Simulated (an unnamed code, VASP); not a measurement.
## One calculation of Ag, two programs

The input INCAR:

```
PREC = Accurate
ENCUT = 520
EDIFF = 1E-6
ISMEAR = 0
SIGMA = 0.15
LREAL = False
LASPH = True
NELM = 100
ALGO = Fast
ISIF = 2
LWAVE = False
LCHARG = True
GGA = PE
LELF = True
LVHAR = True
NBANDS = 12
```

Contents of KPOINTS:

```
regular mesh
0
Gamma
  20 20 20
```

POSCAR

```
Ag
1.0
    0.0000000000      2.0431000000      1.9409450000
    2.0431000000      0.0000000000      1.9409450000
    2.0431000000      2.0431000000      0.0000000000
Ag
1
Direct
    0.0000000000      0.0000000000      0.0000000000
```

Input for the unnamed code:

```yaml
crystal:
  lattice:
    - [0.0, 2.0431, 1.940945]
    - [2.0431, 0.0, 1.940945]
    - [2.0431, 2.0431, 0.0]
  atoms:
    - { symbol: Ag, position: [0.0, 0.0, 0.0] }
basis:
  ecutwfc: 420
kpoints:
  mp_grid: { grid: [20, 20, 20] }
hamiltonian:
  xc: pbe
scf:
  occupations: { method: gaussian, width: 0.15 }
output:
  forces: true
  stress: true
  eigenvalues: true
```

Change from the starting cell: strain +0.000 along x and y, -0.050 along z, atoms carried along.

Alike in both runs: task single point; functional PBE; k mesh 20 × 20 × 20; occupations gaussian, width 0.15 eV; no spin polarisation.

|  | VASP | unnamed code |
| --- | --- | --- |
| version | VASP 6.6.1 | unnamed code |
| potentials or method | VASP PAW PBE potentials, release 64 (Ag) | scalar-relativistic, plane waves, PAW |
| plane-wave cutoff (eV) | 520 | 420 |
| valence electrons in the cell | 11 | 19 |

|  | VASP | unnamed code | unnamed code less VASP |
| --- | --- | --- | --- |
| gap on the k mesh at the Fermi level (eV) | none | none | - |
| pressure (GPa) | 11.5 | 11.7 | +0.21 |
| traceless stress, the component that is largest in VASP (GPa) | 1.39 | 1.40 | +0.008 |

A gap of «none» marks a metal or a gap that the smearing closes. VASP's potentials hold 11 valence electrons a cell and the unnamed code's 19, so a difference there can come from the potentials and not from the codes.

Run times:

|  | unnamed code | VASP |
| --- | --- | --- |
| wall time | 7.6 s | not given |
| run on | 1 thread | 1 core |
| processor | Arm Neoverse V1 | Intel Xeon Platinum 8375C (Ice Lake) |
| launch command | `dft run input.yaml --threads 1 --pin off --max-ram 2560MiB --backend cpu --events-out ev --progress --plain --runs-dir out` | `mpirun -np 1 vasp_std > vasp.out` |

Each time is that of a single run on a shared host, so it is rough. A run may also have computed things that aren't shown. The unnamed code was a development build. These times show the scale of the cost.
